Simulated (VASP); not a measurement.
Write the native input for VASP 6.6.1 that does the following.

| Quantity | Value |
| --- | --- |
| Task | single point |
| Functional | PBEsol |
| Potentials or basis | VASP PAW PBE potentials, release 64 (As, Ga_d) |
| Cutoff | 640 eV |
| k mesh | 11 × 11 × 11 |
| Occupations | gaussian, width 0.03 eV |
| Spin | non-collinear spin, zero start, spin-orbit coupling |
| Starting moments | [[0.0, 0.0, 0.0], [0.0, 0.0, 0.0]] μB |
| Tolerance level | tight |
| Purpose | energy |
| Further INCAR settings | ALGO = Normal; EDIFF = 1e-08; NBANDS = 58 |

The structure of GaAs lies in POSCAR:

```
GaAs
1.0
    0.0000000000      2.8268500000      2.8551185000
    2.8268500000      0.0000000000      2.8551185000
    2.8268500000      2.8268500000      0.0000000000
As Ga
1 1
Direct
    0.7500000000      0.7500000000      0.7500000000
    0.0141500300      0.0141500300     -0.0141500300
```

This cell differs from its parent crystal: last atom moved by 0.08 Å along z, cell strained by +1.0% along z.

The input as run:

INCAR

```
SYSTEM = GaAs
ALGO = Normal
EDIFF = 1E-8
EFERMI = MIDGAP
ENCUT = 640
GGA = PS
GGA_COMPAT = .False.
ISIF = 2
ISMEAR = 0
KPAR = 2
LASPH = .True.
LCHARG = .False.
LORBIT = 11
LREAL = .False.
LSORBIT = .True.
LWAVE = .False.
MAGMOM = 0 0 0 0 0 0
NBANDS = 58
NELM = 200
PREC = Accurate
SIGMA = 0.03
```

KPOINTS

```
Automatic mesh
0
Gamma
  11 11 11
  0 0 0
```

Potentials or basis: VASP PAW PBE potentials, release 64 (As, Ga_d).

The run is started by

```console
$ cat potpaw_PBE.64/As/POTCAR potpaw_PBE.64/Ga_d/POTCAR > POTCAR
$ mpirun -np 2 vasp_ncl > vasp.out
```

It gave:

```yaml
Pressure: -0.2 GPa
Largest_force: 0.728 eV/Å
Net_moment: 0.00 μB per cell
Valence_electrons_inside_the_program's_atomic_spheres: As 2.83; Ga 11.67
```

Caveat: the cell differs from its parent crystal (last atom moved by 0.08 Å along z, cell strained by +1.0% along z); the PAW data sets were made with another functional, which shifts forces and pressure a little.

It took 17 min on 2 MPI ranks on Intel(R) Xeon(R) 6975P-C (Granite Rapids) (shared host), peak memory 1.7 GiB a rank.
